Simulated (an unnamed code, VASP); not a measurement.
One calculation of Ta3BN3, two programs

```
Ta B N
1.0
     4.35436    0.00000    0.00000
     0.00000    4.35436    0.00000
     0.00000    0.00000    4.35436
Ta B N
3 1 3
Direct
  0.50000 0.00000 0.00000
  0.00000 0.50000 0.00000
  0.00000 0.00000 0.50000
  0.00000 0.00000 0.00000
  0.00000 0.50000 0.50000
  0.50000 0.00000 0.50000
  0.50000 0.50000 0.00000
```

Alike in both runs: functional PBE; k mesh 3 × 3 × 3; occupations gaussian, width 0.15 eV; no spin polarisation.

The unnamed code relaxed the structure, and its values are those at the end. VASP's run is a single point on that final structure, the one shown.

|  | VASP | unnamed code |
| --- | --- | --- |
| version | VASP 6.6.1 | unnamed code |
| potentials or method | VASP PAW PBE potentials, release 64 (Ta_pv, B, N) | scalar-relativistic, plane waves, PAW |
| plane-wave cutoff (eV) | 520 | 420 |
| valence electrons in the cell | 51 | 57 |

VASP gave:

| Property | Result |
| --- | --- |
| gap on the k mesh at the Fermi level (eV) | none |
| pressure (GPa) | 0.1 |

What did the unnamed code give for the same quantities?

gap on the k mesh at the Fermi level (eV): none; pressure (GPa): -0.3.

A gap of «none» marks a metal or a gap that the smearing closes. VASP's potentials hold 51 valence electrons a cell and the unnamed code's 57, so a difference there can come from the potentials and not from the codes.

The k mesh is coarse, so the values compare programs but aren't converged. Neither program's run includes spin-orbit coupling.

Run times:

- unnamed code: 8 s of wall time on 1 thread of an Arm Neoverse V1, started by `dft run input.yaml --threads 1 --pin off --max-ram 2560MiB --backend cpu --events-out ev --progress --plain --runs-dir out`.

Each run was timed once on a host shared with other jobs, which can slow it. The unnamed code's time covers its whole relaxation, of 6 steps. The unnamed code was a development build. These times show the scale of the cost.
